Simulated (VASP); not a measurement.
# TePt (F-43m) in VASP: further runs

TePt is run at these levels: PBE-based screened hybrid, PBE; tasks: single point.

All numbers are computed with VASP 6.6.1; they aren't measurements. Logs are shortened: lines on timing, memory, paths and dates and some standing lists are left out, and cuts for length are marked.

### 1 The cell of the first run

Symmetry: F-43m, No. 216, cubic system. The conventional cell has a = 5.965 Å, b = 5.965 Å, c = 5.965 Å, α = 90.00°, β = 90.00°, γ = 90.00°. Within 3.4 Å of Te (site symmetry -43m) lie 4 Pt at 2.58 Å. Within 3.4 Å of Pt (site symmetry -43m) lie 4 Te at 2.58 Å.

### 2 Single point, PBE-based screened hybrid

Input file POSCAR:

```
TePt
1.0
    0.0000000000      2.9823630528      2.9823630528
    2.9823630528      0.0000000000      2.9823630528
    2.9823630528      2.9823630528      0.0000000000
Te Pt
1 1
Direct
    0.7500000000      0.7500000000      0.7500000000
    0.0000000000      0.0000000000      0.0000000000
```

Input file INCAR.step1:

```
ALGO = Normal
EDIFF = 1E-5
ENCUT = 520
GGA = PE
ISIF = 2
ISMEAR = -1
LASPH = T
LCHARG = F
LREAL = F
LWAVE = T
NBANDS = 15
NELM = 100
PREC = Accurate
SIGMA = 0.05
```

Input file INCAR.step2:

```
AEXX = 0.25
ALGO = Normal
EDIFF = 1E-7
ENCUT = 520
GGA = PE
HFSCREEN = 0.3
ISIF = 2
ISMEAR = -1
ISTART = 1
LASPH = T
LCHARG = F
LHFCALC = T
LREAL = F
LWAVE = F
NBANDS = 15
NELM = 100
PREC = Accurate
PRECFOCK = Normal
SIGMA = 0.05
```

Input file KPOINTS:

```
k-points
0
Gamma
  4 4 4
```

Potentials or basis: VASP PAW PBE potentials, release 64 (Te, Pt).

Run with:

```console
> cat potpaw_PBE.64/Te/POTCAR potpaw_PBE.64/Pt/POTCAR > POTCAR
> cp INCAR.step1 INCAR
> mpirun -np 1 vasp_std > vasp.out
> cp INCAR.step2 INCAR
> mpirun -np 1 vasp_std > vasp.out
```

OUTCAR:

```text
AEXX = 0.25
   EDIFF = 1E-7
   ENCUT = 520
   GGA = PE
   HFSCREEN = 0.3
   ISIF = 2
   ISMEAR = -1
   ISTART = 1
   LASPH = T
   LHFCALC = T
   LREAL = F
   NELM = 100
   PREC = Accurate
   PRECFOCK = Normal

 ion  position               nearest neighbor table
   1  0.750  0.750  0.750-   2 2.58   2 2.58   2 2.58   2 2.58
   2  0.000  0.000  0.000-   1 2.58   1 2.58   1 2.58   1 2.58

  LATTYP: Found a face centered cubic cell.
 ALAT       =     5.9647261056

  Lattice vectors:

 A1 = (   0.0000000000,   2.9823630528,   2.9823630528)
 A2 = (   2.9823630528,   0.0000000000,   2.9823630528)
 A3 = (   2.9823630528,   2.9823630528,   0.0000000000)

Analysis of symmetry for initial positions (statically):
=====================================================================
 Subroutine PRICEL returns:
 Original cell was already a primitive cell.

 Routine SETGRP: Setting up the symmetry group for a
 face centered cubic supercell.

 Subroutine GETGRP returns: Found 24 space group operations
 (whereof 24 operations were pure point group operations)
 out of a pool of 48 trial point group operations.

The static configuration has the point symmetry T_d .

Analysis of symmetry for dynamics (positions and initial velocities):
=====================================================================
 Subroutine PRICEL returns:
 Original cell was already a primitive cell.

 Routine SETGRP: Setting up the symmetry group for a
 face centered cubic supercell.

 Subroutine GETGRP returns: Found 24 space group operations
 (whereof 24 operations were pure point group operations)
 out of a pool of 48 trial point group operations.

The dynamic configuration has the point symmetry T_d .

 Subroutine INISYM returns: Found 24 space group operations
 (whereof 24 operations are pure point group operations),
 and found     1 'primitive' translations

----------------------------------------------------------------------------------------

                                     Primitive cell

  volume of cell :      53.0532

  direct lattice vectors                    reciprocal lattice vectors
     0.000000000  2.982363053  2.982363053    -0.167652292  0.167652292  0.167652292
     2.982363053  0.000000000  2.982363053     0.167652292 -0.167652292  0.167652292
     2.982363053  2.982363053  0.000000000     0.167652292  0.167652292 -0.167652292

  length of vectors
     4.217698277  4.217698277  4.217698277     0.290382287  0.290382287  0.290382287

  position of ions in fractional coordinates (direct lattice)
     0.750000000  0.750000000  0.750000000
     0.000000000  0.000000000  0.000000000

  ion indices of the primitive-cell ions
   primitive index   ion index
                 1           1
                 2           2

----------------------------------------------------------------------------------------

 KPOINTS: k-points

Automatic generation of k-mesh.
 Grid dimensions read from file:
 generate k-points for:    4    4    4

 Generating k-lattice:

  Cartesian coordinates                     Fractional coordinates (reciprocal lattice)
    -0.041913073  0.041913073  0.041913073     0.250000000  0.000000000  0.000000000
     0.041913073 -0.041913073  0.041913073     0.000000000  0.250000000  0.000000000
     0.041913073  0.041913073 -0.041913073     0.000000000  0.000000000  0.250000000

  Length of vectors
     0.072595572  0.072595572  0.072595572

  Shift w.r.t. Gamma in fractional coordinates (k-lattice)
     0.000000000  0.000000000  0.000000000

 Subroutine IBZKPT returns following result:
 ===========================================

 Found      8 irreducible k-points:

 Following reciprocal coordinates:
            Coordinates               Weight
  0.000000  0.000000  0.000000      1.000000
  0.250000  0.000000  0.000000      8.000000
  0.500000  0.000000  0.000000      4.000000
  0.250000  0.250000  0.000000      6.000000
  0.500000  0.250000  0.000000     24.000000
 -0.250000  0.250000  0.000000     12.000000
  0.500000  0.500000  0.000000      3.000000
 -0.250000  0.500000  0.250000      6.000000
   k-points           NKPTS =      8   k-points in BZ     NKDIM =     64   number of bands    NBANDS=     15
   number of dos      NEDOS =    301   number of ions     NIONS =      2
   total plane-waves  NPLWV =  32768
   dimension x,y,z NGX =    32 NGY =   32 NGZ =   32
   dimension x,y,z NGXF=    64 NGYF=   64 NGZF=   64
   ions per type =               1   1
   NGX,Y,Z   is equivalent  to a cutoff of  12.61, 12.61, 12.61 a.u.
   NGXF,Y,Z  is equivalent  to a cutoff of  25.23, 25.23, 25.23 a.u.
 SYSTEM =  unknown system
   PREC   = accura    normal or accurate (medium, high low for compatibility)
   ISTART =      1    job   : 0-new  1-cont  2-samecut
   ICHARG =      0    charge: 1-file 2-atom 10-const
   ISPIN  =      1    spin polarized calculation?
   LNONCOLLINEAR =      F non collinear calculations
   LSORBIT =      F    spin-orbit coupling
   LASPH  =      T    aspherical Exc in radial PAW
   ENCUT  =  520.0 eV  38.22 Ry    6.18 a.u.   7.84  7.84  7.84*2*pi/ulx,y,z
   NELM   =    100;   NELMIN=  2; NELMDL=  0     # of ELM steps
   EDIFF  = 0.1E-06   stopping-criterion for ELM
   LREAL  =      F    real-space projection
   EDIFFG = 0.1E-05   stopping-criterion for IOM
   NSW    =      0    number of steps for IOM
   IBRION =     -1    ionic relax: 0-MD 1-quasi-New 2-CG
   NFREE  =      0    steps in history (QN), initial steepest desc. (CG)
   ISIF   =      2    stress and relaxation
   ISYM   =      3    0-nonsym 1-usesym 2-fastsym
   POTIM  = 0.5000    time-step for ionic-motion
   TEBEG  =    0.0;   TEEND  =   0.0 temperature during run
   PSTRESS=    0.0 pullay stress
   NELECT =      16.0000    total number of electrons
   NUPDOWN=      -1.0000    fix difference up-down
   EMIN   =  10.00;   EMAX   =-10.00  energy-range for DOS
   EFERMI =   0.00;   METHOD = LEGACY
   ISMEAR =    -1;   SIGMA  =   0.05  broadening in eV -4-tet -1-fermi 0-gaus
   EFERMI_NEDOS =   21; number of points for ismear=-14 and -15
   IALGO  =     38    algorithm
   IMIX   =      1    mixing-type and parameters
     AMIX     =   0.40;   BMIX     =  1.00
     AMIX_MAG =   1.60;   BMIX_MAG =  1.00
  volume/ion in A,a.u.               =      26.53       179.01
  Fermi-wavevector in a.u.,A,eV,Ry     =   1.097853  2.074642 16.398856  1.205282
  Thomas-Fermi vector in A             =   2.234221
   LORBIT       =      0    0 simple, 1 ext, 2 COOP (PROOUT), +10 PAW based schemes
   GGA     = PE    functional components
   LHFCALC =     T    Hartree Fock is set to
   PRECFOCK=normal    Normal, Fast or Accurate (Low or Medium for compatibility)
   ENCUT4O =  -1.0   cutoff for four orbital integrals eV
   NKREDX  =     1    reduce k-point grid by
   NKREDY  =     1    reduce k-point grid by
   NKREDZ  =     1    reduce k-point grid by
   AEXX    =    0.2500 exact exchange contribution
   HFSCREEN=    0.3000 screening length (either q_TF or 0.3 A-1)
   HFSCREENC=   0.3000 screening length for correlation (either q_TF or 0.3 A-1)
   ENCUTFOCK=  -1.0 apply spherical cutoff to Coloumb kernel
   IVDW    =     0    specifies the selected vdW correction
   LEPSILON=     F    determine dielectric tensor
   LRPA    =     F    only Hartree local field effects (RPA)
 non-spin polarized calculation
  energy-cutoff  :      520.00
  volume of cell :       53.05
 maximum number of plane-waves:      1458
  NGX = 24; NGY = 24; NGZ = 24

 number of electron      16.0000000 magnetization

 Free energy of the ion-electron system (eV)
  ---------------------------------------------------
  ext. energy  EPLUGINS =         0.00000000
  ---------------------------------------------------
  free energy    TOTEN  =       -10.86591741 eV

  energy without entropy =      -10.84021241  energy(sigma->0) =      -10.85306491

 E-fermi :   5.9981     XC(G=0):  -8.3941

 val. band max:        5.9580688466   @ k =   0.5000   0.2500   0.0000
 cond. band min:       6.1245498820   @ k =   0.2500   0.2500   0.0000
 fundamental gap:      0.1664810354
 Fermi energy:         5.9980576826

 k-point     1 :       0.0000    0.0000    0.0000
  band No.  band energies     occupation
      1      -7.8964      2.00000
      2       0.5265      2.00000
      3       0.5265      2.00000
      4       0.5265      2.00000
      5       2.6537      2.00000
      6       2.6538      2.00000
      7       8.5559      0.00000
      8       9.2700      0.00000
      9       9.2700      0.00000
     10       9.2701      0.00000
     11      12.4276      0.00000
     12      12.4276      0.00000
     13      12.4276      0.00000
     14      15.4811      0.00000
     15      18.1224      0.00000

 k-point     2 :       0.2500    0.0000    0.0000
  band No.  band energies     occupation
      1      -7.4308      2.00000
      2       0.1980      2.00000
      3       0.7128      2.00000
      4       0.7128      2.00000
      5       2.6410      2.00000
      6       2.6410      2.00000
      7       5.5206      1.99986
      8       8.1496      0.00000
      9       8.1496      0.00000
     10       9.7158      0.00000
     11      13.3396      0.00000
     12      13.3871      0.00000
     13      13.3871      0.00000
     14      16.1896      0.00000
     15      17.2420      0.00000

 k-point     3 :       0.5000    0.0000    0.0000
  band No.  band energies     occupation
      1      -6.8818      2.00000
      2       0.0721      2.00000
      3       0.8487      2.00000
      4       0.8487      2.00000
      5       2.7935      2.00000
      6       2.7935      2.00000
      7       3.2003      2.00000
      8       7.1496      0.00000
      9       7.1496      0.00000
     10       9.6424      0.00000
     11      13.7080      0.00000
     12      13.7080      0.00000
     13      14.9539      0.00000
     14      17.1924      0.00000
     15      18.7651      0.00000

 k-point     4 :       0.2500    0.2500    0.0000
  band No.  band energies     occupation
      1      -7.2701      2.00000
      2      -0.0830      2.00000
      3       0.9401      2.00000
      4       0.9401      2.00000
      5       2.4109      2.00000
      6       2.7835      2.00000
      7       6.1245      0.14758
      8       6.7221      0.00000
      9       6.7221      0.00000
     10      10.5935      0.00000
     11      11.4068      0.00000
     12      15.0328      0.00000
     13      15.0328      0.00000
     14      15.3384      0.00000
     15      18.4659      0.00000

 k-point     5 :       0.5000    0.2500    0.0000
  band No.  band energies     occupation
      1      -6.7103      2.00000
      2      -0.0717      2.00000
      3       1.0258      2.00000
      4       1.1899      2.00000
      5       2.6427      2.00000
      6       2.8214      2.00000
      7       3.4976      2.00000
      8       5.4462      1.99997
      9       5.9581      1.37985
     10      11.0901      0.00000
     11      12.7398      0.00000
     12      14.6670      0.00000
     13      15.3101      0.00000
     14      18.1195      0.00000
     15      19.1032      0.00000

 k-point     6 :      -0.2500    0.2500    0.0000
  band No.  band energies     occupation
      1      -6.9018      2.00000
      2       0.2249      2.00000
      3       0.6832      2.00000
      4       0.9642      2.00000
      5       2.5637      2.00000
      6       2.7758      2.00000
      7       4.3141      2.00000
      8       5.1214      2.00000
      9       7.3062      0.00000
     10      11.3362      0.00000
     11      12.7279      0.00000
     12      14.2174      0.00000
     13      14.5004      0.00000
     14      16.9246      0.00000
     15      18.3297      0.00000

 k-point     7 :       0.5000    0.5000    0.0000
  band No.  band energies     occupation
      1      -6.5127      2.00000
      2      -0.5789      2.00000
      3       1.6570      2.00000
      4       1.6570      2.00000
      5       2.9187      2.00000
      6       2.9813      2.00000
      7       3.1588      2.00000
      8       4.7539      2.00000
      9       4.7539      2.00000
     10      10.8443      0.00000
     11      10.9887      0.00000
     12      17.6828      0.00000
     13      17.9992      0.00000
     14      18.7381      0.00000
     15      18.7381      0.00000

 k-point     8 :      -0.2500    0.5000    0.2500
  band No.  band energies     occupation
      1      -6.5143      2.00000
      2       0.3368      2.00000
      3       0.4606      2.00000
      4       1.6280      2.00000
      5       2.6268      2.00000
      6       2.9989      2.00000
      7       3.4977      2.00000
      8       3.9896      2.00000
      9       5.4078      1.99999
     10      12.8398      0.00000
     11      13.0477      0.00000
     12      13.9602      0.00000
     13      14.3143      0.00000
     14      19.9132      0.00000
     15      19.9671      0.00000

------------------------ aborting loop because EDIFF is reached ----------------------------------------

  FORCE on cell =-STRESS in cart. coord.  units (eV):
  Direction    XX          YY          ZZ          XY          YZ          ZX
  --------------------------------------------------------------------------------------
  -------------------------------------------------------------------------------------
  Total       -0.0989063     -0.0989063     -0.0989063      0.0000000      0.0000000     -0.0000000
  in kB       -2.9869151     -2.9869151     -2.9869151      0.0000000      0.0000000     -0.0000000
  external PRESSURE =      -2.9869151 kB  Pullay stress =       0.0000000 kB

 VOLUME and BASIS-vectors are now :
 -----------------------------------------------------------------------------
  energy-cutoff  :      520.00
  volume of cell :       53.05
      direct lattice vectors                 reciprocal lattice vectors
     0.000000000  2.982363053  2.982363053    -0.167652292  0.167652292  0.167652292
     2.982363053  0.000000000  2.982363053     0.167652292 -0.167652292  0.167652292
     2.982363053  2.982363053  0.000000000     0.167652292  0.167652292 -0.167652292

 POSITION                                       TOTAL-FORCE (eV/Angst)
 -----------------------------------------------------------------------------------
      4.47354      4.47354      4.47354         0.000000      0.000000      0.000000
      0.00000      0.00000      0.00000        -0.000000     -0.000000     -0.000000
 -----------------------------------------------------------------------------------
    total drift:                                0.000000      0.000000     -0.000000

  FREE ENERGIE OF THE ION-ELECTRON SYSTEM (eV)
  ---------------------------------------------------
  free  energy   TOTEN  =       -10.8659174079 eV

  energy  without entropy=      -10.8402124110  energy(sigma->0) =      -10.85306491
```

It took 12 min on 1 thread of AMD EPYC 7R13 (Zen 3), shared host; peak memory 0.26 GiB.

What came out:

| Item | Value |
| --- | --- |
| Free energy | -10.8659 eV |
| Pressure | -0.3 GPa |
| Band gap on the k mesh | zero (band 8 reaches 9.27 eV, above the bottom of band 9 at 4.75 eV) |

Caveat: the k points lie up to 0.46 Å⁻¹ apart; the PAW data sets were made with another functional, which shifts forces and pressure a little; spin-orbit coupling is left out, which moves the levels of the heavy elements.

### 3 Single point, PBE

This run uses another cell than the first one, of 23.71 Å³/atom, 0.894 times its volume.

Input file INCAR:

```
PREC = Accurate ; ENCUT = 500
EDIFF = 1E-6 ; ISMEAR = -1
SIGMA = 0.05 ; LREAL = F
LASPH = T ; NELM = 120
ALGO = Normal ; ISIF = 2
LWAVE = F ; LCHARG = T
GGA = PE ; LELF = T
LVHAR = T ; NBANDS = 15
GGA_COMPAT = F
```

Input file KPOINTS:

```
Automatic mesh
0
Gamma
  8 8 8
```

Input file POSCAR:

```
TePt
1.0
    0.0000000000      2.8730281600      2.8730281600
    2.8730281600      0.0000000000      2.8730281600
    2.8730281600      2.8730281600      0.0000000000
Te Pt
1 1
Direct
    0.7500000000      0.7500000000      0.7500000000
    0.0000000000      0.0000000000      0.0000000000
```

Potentials or basis: VASP PAW PBE potentials, release 64 (Te, Pt).

Run with:

```console
> cat potpaw_PBE.64/Te/POTCAR potpaw_PBE.64/Pt/POTCAR > POTCAR
> mpirun -np 1 vasp_std > vasp.out
```

OUTCAR:

```text
PREC = Accurate
   ENCUT = 500
   EDIFF = 1E-6
   ISMEAR = -1
   LREAL = F
   LASPH = T
   NELM = 120
   ISIF = 2
   GGA = PE

 ion  position               nearest neighbor table
   1  0.750  0.750  0.750-   2 2.49   2 2.49   2 2.49   2 2.49
   2  0.000  0.000  0.000-   1 2.49   1 2.49   1 2.49   1 2.49

  LATTYP: Found a face centered cubic cell.
 ALAT       =     5.7460563200

  Lattice vectors:

[... 606 lines left out ...]
      6       4.6728      2.00000
      7       5.2409      2.00000
      8       7.2046      2.00000
      9       8.1633      0.12998
     10      12.9812      0.00000
     11      14.2726      0.00000
     12      15.7686      0.00000
     13      17.8289      0.00000
     14      18.6560      0.00000
     15      19.4987      0.00000

 [... further k-points ...]
[... 5 lines left out ...]
  --------------------------------------------------------------------------------------
  -------------------------------------------------------------------------------------
  Total        5.2819215      5.2819215      5.2819215      0.0000000     -0.0000000      0.0000000
  in kB      178.4238405    178.4238405    178.4238405      0.0000000     -0.0000000      0.0000000
  external PRESSURE =     178.4238405 kB  Pullay stress =       0.0000000 kB

 VOLUME and BASIS-vectors are now :
 -----------------------------------------------------------------------------
  energy-cutoff  :      500.00
  volume of cell :       47.43
      direct lattice vectors                 reciprocal lattice vectors
     0.000000000  2.873028160  2.873028160    -0.174032405  0.174032405  0.174032405
     2.873028160  0.000000000  2.873028160     0.174032405 -0.174032405  0.174032405
     2.873028160  2.873028160  0.000000000     0.174032405  0.174032405 -0.174032405

 POSITION                                       TOTAL-FORCE (eV/Angst)
 -----------------------------------------------------------------------------------
      4.30954      4.30954      4.30954        -0.000000     -0.000000     -0.000000
      0.00000      0.00000      0.00000         0.000000      0.000000      0.000000
 -----------------------------------------------------------------------------------
    total drift:                               -0.000001     -0.000001     -0.000000

  FREE ENERGIE OF THE ION-ELECTRON SYSTEM (eV)
  ---------------------------------------------------
  free  energy   TOTEN  =        -9.0959530485 eV

  energy  without entropy=       -9.0828777681  energy(sigma->0) =       -9.08941541
```

stdout:

```text
POSCAR found type information on POSCAR TePt
 POSCAR found :  2 types and       2 ions
 scaLAPACK will be used
 LDA part: xc-table for (Slater+PW92), standard interpolation
 POSCAR, INCAR and KPOINTS ok, starting setup
 FFT: planning ... GRIDC
 FFT: planning ... GRID_SOFT
 FFT: planning ... GRID
 WAVECAR not read
 entering main loop
```

Wall time 21 s (1 thread of Intel Xeon 6975P-C, shared host); peak memory 0.18 GiB.

Results:

* Free energy: -9.0960 eV
* Pressure: 17.8 GPa
* Band gap on the k mesh: zero (band 8 reaches 11.26 eV, above the bottom of band 9 at 6.44 eV)

Caveat: spin-orbit coupling is left out, which moves the levels of the heavy elements.
